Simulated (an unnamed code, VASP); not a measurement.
# Si16B: VASP beside the unnamed code

Contents of INCAR:

```
SYSTEM = Si16B
ALGO = Normal
EDIFF = 1E-6
EDIFFG = -0.03
ENCUT = 520
GGA = PE
IBRION = 2
ISIF = 2
ISMEAR = 0
ISPIN = 2
KPAR = 2
LASPH = .True.
LCHARG = .False.
LORBIT = 11
LREAL = Auto
LWAVE = .False.
MAGMOM = 0 0 0 0 0 0 0 0 0 0 0 0 0 0 0 0 1
NELM = 150
NSW = 80
PREC = Accurate
SIGMA = 0.02
```

Contents of KPOINTS:

```
k-points
0
Gamma
  2 2 2
  0 0 0
```

Contents of POSCAR:

```
Si16B
1.0
    0.0000000000      5.4300000000      5.4300000000
    5.4300000000      0.0000000000      5.4300000000
    5.4300000000      5.4300000000      0.0000000000
Si B
16 1
Direct
    0.0000000000      0.0000000000      0.0000000000
    0.1250000000      0.1250000000      0.1250000000
    0.0000000000      0.0000000000      0.5000000000
    0.1250000000      0.1250000000      0.6250000000
    0.0000000000      0.5000000000      0.0000000000
    0.1250000000      0.6250000000      0.1250000000
    0.0000000000      0.5000000000      0.5000000000
    0.1250000000      0.6250000000      0.6250000000
    0.5000000000      0.0000000000      0.0000000000
    0.6250000000      0.1250000000      0.1250000000
    0.5000000000      0.0000000000      0.5000000000
    0.6250000000      0.1250000000      0.6250000000
    0.5000000000      0.5000000000      0.0000000000
    0.6250000000      0.6250000000      0.1250000000
    0.5000000000      0.5000000000      0.5000000000
    0.6250000000      0.6250000000      0.6250000000
    0.7339461000      0.7539574000      0.2480690000
```

Input for the unnamed code:

```yaml
crystal:
  lattice:
    - [0.0, 5.43, 5.43]
    - [5.43, 0.0, 5.43]
    - [5.43, 5.43, 0.0]
  atoms:
    - { symbol: Si, position: [0.0, 0.0, 0.0] }
    - { symbol: Si, position: [0.125, 0.125, 0.125] }
    - { symbol: Si, position: [0.0, 0.0, 0.5] }
    - { symbol: Si, position: [0.125, 0.125, 0.625] }
    - { symbol: Si, position: [0.0, 0.5, 0.0] }
    - { symbol: Si, position: [0.125, 0.625, 0.125] }
    - { symbol: Si, position: [0.0, 0.5, 0.5] }
    - { symbol: Si, position: [0.125, 0.625, 0.625] }
    - { symbol: Si, position: [0.5, 0.0, 0.0] }
    - { symbol: Si, position: [0.625, 0.125, 0.125] }
    - { symbol: Si, position: [0.5, 0.0, 0.5] }
    - { symbol: Si, position: [0.625, 0.125, 0.625] }
    - { symbol: Si, position: [0.5, 0.5, 0.0] }
    - { symbol: Si, position: [0.625, 0.625, 0.125] }
    - { symbol: Si, position: [0.5, 0.5, 0.5] }
    - { symbol: Si, position: [0.625, 0.625, 0.625] }
    - { symbol: B, position: [0.7339461, 0.7539574, 0.248069], spin: 1.0 }
magnetization:
  spin_polarized: true
basis:
  ecutwfc: 420.0
kpoints:
  mp_grid: { grid: [2, 2, 2] }
hamiltonian:
  xc: pbe
scf:
  occupations: { method: gaussian, width: 0.02 }
  lower_state_search: "off"
relax:
  f_tol: 0.03
  max_steps: 60
  adjacent_minimum: "off"
output:
  write_density: true
  write_potential: true
  elf: true
  volumetric_format: npy
```

Alike in both runs: task relaxation of the atoms; functional PBE; k mesh 2 × 2 × 2; occupations gaussian, width 0.02 eV; collinear spin.

|  | VASP | unnamed code |
| --- | --- | --- |
| version | VASP 6.6.1 | unnamed code |
| potentials or method | VASP PAW PBE potentials, release 64 (Si, B) | scalar-relativistic, plane waves, PAW |
| plane-wave cutoff (eV) | 520 | 420 |
| valence electrons in the cell | 67 | 67 |

```tsv
	VASP	unnamed code	unnamed code less VASP
net moment per atom (μB)	0.00	0.00	0.000
```

The unnamed code's warnings: filled band counts differ across k points, seeded moment not kept.

The k mesh is coarse, so the values compare programs but aren't converged.

Run times:

- unnamed code: 159 s of wall time on 2 threads (processor not recorded), started by `dft run input.yaml --threads 2 --pin off --max-ram 5120MiB --backend cpu --events-out ev --progress --plain --runs-dir out`.

Each time is that of a single run on a host shared with other jobs, which can slow it. The unnamed code's time covers its whole relaxation, of 13 steps. The unnamed code was a development build. These times show the scale of the cost.
